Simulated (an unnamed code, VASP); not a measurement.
Lu2MgH6: VASP beside the unnamed code

```xyz
9
Lattice="5.2913 0.0000 0.0000 -2.6456 4.5824 0.0000 0.0000 0.0000 3.4349" Properties=species:S:1:pos:R:3 pbc="T T T"
Lu    0.0000    3.0549    0.8712
Lu    2.6456    1.5275    2.5637
Mg    0.0000    0.0000    0.0000
H     3.7683    0.8793    0.8514
H     2.6456    2.8238    0.8514
H     1.5230    0.8793    0.8514
H    -1.1227    3.7031    2.5835
H     1.1227    3.7031    2.5835
H     0.0000    1.7586    2.5835
```

Alike in both runs: task single point; functional PBEsol; k mesh 9 × 9 × 8; occupations gaussian, width 0.05 eV; no spin polarisation.

|  | VASP | unnamed code |
| --- | --- | --- |
| version | VASP 6.6.1 | unnamed code |
| potentials or method | VASP PAW PBE potentials, release 64 (Lu, Mg, H) | scalar-relativistic, plane waves, PAW |
| plane-wave cutoff (eV) | 520 | 420 |
| valence electrons in the cell | 58 | 66 |

```tsv
	VASP	unnamed code	unnamed code less VASP
gap on the k mesh at the Fermi level (eV)	none	none	-
pressure (GPa)	0.1	0.0	-0.13
traceless stress, the component that is largest in VASP (GPa)	0.07	-0.08	-0.152
rms of the force components (eV/Å)	0.005	0.001	-0.0046
```

VASP's potentials were made for PBE, not for PBEsol. Atom by atom the forces differ by 0.005 eV/Å (rms over components). A gap of «none» marks a metal or a gap that the smearing closes. The functional is the same, so the differences come from potentials, cutoffs and numerics. VASP's potentials hold 58 valence electrons a cell and the unnamed code's 66, so a difference there can come from the potentials and not from the codes.

Neither program's run includes spin-orbit coupling.

How long it took:

- unnamed code: 3.5 s of wall time on 8 threads of an Arm Neoverse V1, started by `dft run input.yaml --threads 8 --pin off --max-ram 14336MiB --backend cpu --events-out ev --progress --plain --runs-dir out`.

Each run was timed once on a host shared with other jobs, which can slow it. A time includes anything else that the run computed. The unnamed code was a development build. These times show the scale of the cost.
